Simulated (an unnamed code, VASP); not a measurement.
One calculation of CdSe, two programs

File INCAR:

```
SYSTEM = CdSe
ALGO = Normal
EDIFF = 1E-6
EDIFFG = -0.01
ENCUT = 600
GGA = RE
IBRION = 2
ISIF = 3
ISMEAR = -1
LASPH = .True.
LCHARG = .False.
LREAL = .False.
LWAVE = .False.
NELM = 60
NSW = 80
PREC = Accurate
SIGMA = 0.05
```

The input KPOINTS:

```
k-points
0
Gamma
  8 8 8
  0 0 0
```

POSCAR

```
CdSe
1.0
    0.0000000000      3.0702711986      3.0702711986
    3.0702711986      0.0000000000      3.0702711986
    3.0702711986      3.0702711986      0.0000000000
Cd Se
1 1
Direct
    0.0000000000      0.0000000000      0.0000000000
    0.2500000000      0.2500000000      0.2500000000
```

Contents of input.yaml:

```yaml
crystal:
  lattice:
    - [0.0, 3.0702711986, 3.0702711986]
    - [3.0702711986, 0.0, 3.0702711986]
    - [3.0702711986, 3.0702711986, 0.0]
  atoms:
    - { symbol: Cd, position: [0.0, 0.0, 0.0] }
    - { symbol: Se, position: [0.25, 0.25, 0.25] }
kpoints:
  mp_grid: { grid: [8, 8, 8] }
scf:
  occupations: { method: fermi_dirac, width: 0.05 }
hamiltonian:
  xc: revpbe
  pseudopotentials: { kind: all_electron, lapw: { basis_error: 0.001 } }
output:
  forces: true
  stress: true
relax:
  f_tol: 0.01
  max_steps: 60
  cell: {}
```

Alike in both runs: task relaxation of cell and atoms; functional revPBE; k mesh 8 × 8 × 8; occupations fermi-dirac, width 0.05 eV; no spin polarisation.

```csv
,VASP,unnamed code
version,VASP 6.6.1,unnamed code
potentials or method,"VASP PAW PBE potentials, release 64 (Cd, Se), cutoff 600 eV","all-electron LAPW, scalar-relativistic"
```

VASP gave:

```
relaxed volume (Å³/atom)                                                      : 30.80
relaxed length of the cell vector where the two differ most in proportion (Å) : 4.433
```

Problem. What did the unnamed code give for the same quantities?

Solution. Relaxed volume (Å³/atom): 30.67; relaxed length of the cell vector where the two differ most in proportion (Å): 4.427.

VASP's potentials were made for PBE, not for revPBE. The unnamed code ran all-electron here, and VASP with PAW potentials.

Run times:

- unnamed code: 46 s of wall time on 1 thread of an Arm Neoverse V2, started by `dft run input.yaml --threads 1 --pin off --max-ram 3072MiB --backend cpu --events-out ev --progress --plain --runs-dir out`.

Each run was timed once on a shared host, so it is rough. The unnamed code's time covers its whole relaxation, of 5 steps. The unnamed code was a development build. These times show the scale of the cost.
